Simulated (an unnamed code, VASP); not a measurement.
One calculation of ZnSe, two programs

File INCAR:

```
SYSTEM = ZnSe
ALGO = Normal ; EDIFF = 1E-7
ENCUT = 520 ; GGA = PE
ISIF = 2 ; ISMEAR = 0
IVDW = 12 ; LASPH = .TRUE.
LCHARG = .TRUE. ; LELF = .TRUE.
LREAL = .FALSE. ; LVHAR = .TRUE.
LWAVE = .FALSE. ; NBANDS = 26
NELM = 100 ; PREC = Accurate
SIGMA = 0.05
```

The input KPOINTS:

```
k-points
0
G
  8 8 6
  0 0 0
```

POSCAR

```
ZnSe
1.0
    4.4248878426      0.0000000000      0.0000000000
    0.0000000000      4.4248878426      0.0000000000
    0.0000000000      0.0000000000      5.2312690483
Zn Se
2 2
Direct
    0.0000000000      0.0000000000      0.0000000000
    0.5000000000      0.5000000000      0.0000000000
    0.0000000000      0.5000000000      0.2462800000
    0.5000000000      0.0000000000      0.7537200000
```

Input for the unnamed code:

```yaml
crystal:
  lattice:
    - [4.4248878426, 0.0, 0.0]
    - [0.0, 4.4248878426, 0.0]
    - [0.0, 0.0, 5.2312690483]
  atoms:
    - { symbol: Zn, position: [0.0, 0.0, 0.0] }
    - { symbol: Zn, position: [0.5, 0.5, 0.0] }
    - { symbol: Se, position: [0.0, 0.5, 0.24628] }
    - { symbol: Se, position: [0.5, 0.0, 0.75372] }
basis:
  ecutwfc: 420
kpoints:
  mp_grid: { grid: [8, 8, 6] }
hamiltonian:
  xc: pbe
  dispersion: d3bj
scf:
  occupations: { method: gaussian, width: 0.05 }
output:
  forces: true
  stress: true
  eigenvalues: true
```

Alike in both runs: task single point; functional PBE; dispersion D3(BJ); k mesh 8 × 8 × 6; occupations gaussian, width 0.05 eV; no spin polarisation.

```csv
,VASP,unnamed code
version,VASP 6.6.1,unnamed code
potentials or method,"VASP PAW PBE potentials, release 64 (Zn, Se)","scalar-relativistic, plane waves, PAW"
plane-wave cutoff (eV),520,420
valence electrons in the cell,36,56
```

VASP gave:

```
gap on the k mesh at the Fermi level (eV)                     : 0.42
least direct gap on the mesh (eV)                             : 0.42
pressure (GPa)                                                : -3.4
traceless stress, the component that is largest in VASP (GPa) : 2.65
rms of the force components (eV/Å)                            : 0.109
```

Q: Estimate the unnamed code's values.

A: gap on the k mesh at the Fermi level (eV): 0.43; least direct gap on the mesh (eV): 0.43; pressure (GPa): -3.6; traceless stress, the component that is largest in VASP (GPa): 2.68; rms of the force components (eV/Å): 0.097.

Atom by atom the forces differ by 0.012 eV/Å (rms over components). VASP's potentials hold 36 valence electrons a cell and the unnamed code's 56, so a difference there can come from the potentials and not from the codes.
